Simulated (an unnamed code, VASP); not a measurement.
## Two plane-wave programs on Cu2O

POSCAR

```
Cu2O
1.0
    0.0000000000      2.5465465617      2.5465465617
    2.5465465617      0.0000000000      2.5465465617
    2.5465465617      2.5465465617      0.0000000000
O Cu
1 2
Direct
    0.0000000000      0.0000000000      0.0000000000
    0.2500000000      0.2500000000      0.2500000000
    0.7500000000      0.7500000000      0.7500000000
```

File INCAR.step1:

```
SYSTEM = Cu2O
ALGO     = Normal         ! electronic algorithm
EDIFF    = 1E-5           ! SCF threshold, eV
ENCUT    = 660            ! plane-wave cutoff, eV
GGA      = PE             ! functional
GGA_COMPAT= .False.      
ISMEAR   = -1             ! smearing method
LASPH    = .True.         ! aspherical terms in the spheres
LCHARG   = .False.        ! write CHGCAR
LREAL    = .False.        ! projectors in reciprocal space
LWAVE    = .True.         ! write WAVECAR
NBANDS   = 21             ! bands
NELM     = 120            ! most SCF steps
PREC     = Accurate       ! precision mode
SIGMA    = 0.02           ! smearing width, eV
```

File INCAR.step2:

```
SYSTEM = Cu2O
ALGO     = Normal         ! electronic algorithm
EDIFF    = 1E-6           ! SCF threshold, eV
ENCUT    = 660            ! plane-wave cutoff, eV
GGA_COMPAT= .False.      
ISIF     = 2              ! what is computed and relaxed
ISMEAR   = -1             ! smearing method
ISTART   = 1            
LASPH    = .True.         ! aspherical terms in the spheres
LCHARG   = .False.        ! write CHGCAR
LMIXTAU  = .True.       
LREAL    = .False.        ! projectors in reciprocal space
LWAVE    = .False.        ! write WAVECAR
METAGGA  = R2SCAN         ! meta-GGA
NBANDS   = 21             ! bands
NELM     = 120            ! most SCF steps
PREC     = Accurate       ! precision mode
SIGMA    = 0.02           ! smearing width, eV
```

File KPOINTS:

```
k-points
0
Gamma
  8 8 8
  0 0 0
```

Input for the unnamed code:

```yaml
crystal:
  lattice:
    - [0.0, 2.5465465617, 2.5465465617]
    - [2.5465465617, 0.0, 2.5465465617]
    - [2.5465465617, 2.5465465617, 0.0]
  atoms:
    - { symbol: O, position: [0.0, 0.0, 0.0] }
    - { symbol: Cu, position: [0.25, 0.25, 0.25] }
    - { symbol: Cu, position: [0.75, 0.75, 0.75] }
kpoints:
  mp_grid: { grid: [8, 8, 8] }
  band_path:
    path:
      - [0.0, 0.0, 0.0]
      - [0.5, 0.0, 0.5]
      - [0.625, 0.25, 0.625]
      - [0.375, 0.375, 0.75]
      - [0.5, 0.5, 0.5]
      - [0.5, 0.25, 0.75]
      - [0.0, 0.0, 0.5]
      - [0.0, 0.20931, 0.20931]
    npoints: 1
hamiltonian:
  xc: r2scan
  pseudopotentials: { kind: paw, paw: { folder: soft_1 } }
scf:
  occupations: { method: fermi_dirac, width: 0.02 }
  n_extra_bands: 4
output:
  forces: true
  stress: true
  eigenvalues: true
```

Alike in both runs: task single point; functional r2SCAN; k mesh 8 × 8 × 8; occupations fermi-dirac, width 0.02 eV; no spin polarisation.

|  | VASP | unnamed code |
| --- | --- | --- |
| version | VASP 6.6.1 | unnamed code |
| potentials or method | VASP PAW PBE potentials, release 64 (O, Cu) | plane waves, PAW |
| plane-wave cutoff (eV) | 660 | 500 |
| valence electrons in the cell | 28 | 44 |

VASP gave:

| Item | Value |
| --- | --- |
| pressure (GPa) | 0.4 |

Estimate the unnamed code's values.

pressure (GPa): 0.0.

VASP's potentials were made for PBE, not for r2SCAN. VASP's potentials hold 28 valence electrons a cell and the unnamed code's 44, so a difference there can come from the potentials and not from the codes.

Run times:

|  | unnamed code | VASP |
| --- | --- | --- |
| wall time | 4 s | not given |
| run on | 4 threads | 1 core |
| processor | AMD EPYC (Zen 3) | Intel Xeon 8259CL |
| launch command | `dft run input.yaml --threads 4 --pin off --max-ram 4608MiB --backend cpu --events-out ev --progress --plain --runs-dir out` | `mpirun -np 1 vasp_std > vasp.out` |

Each run was timed once on a host shared with other jobs, which can slow it. A run may also have computed things that aren't shown. The unnamed code was a development build. These times show the scale of the cost.
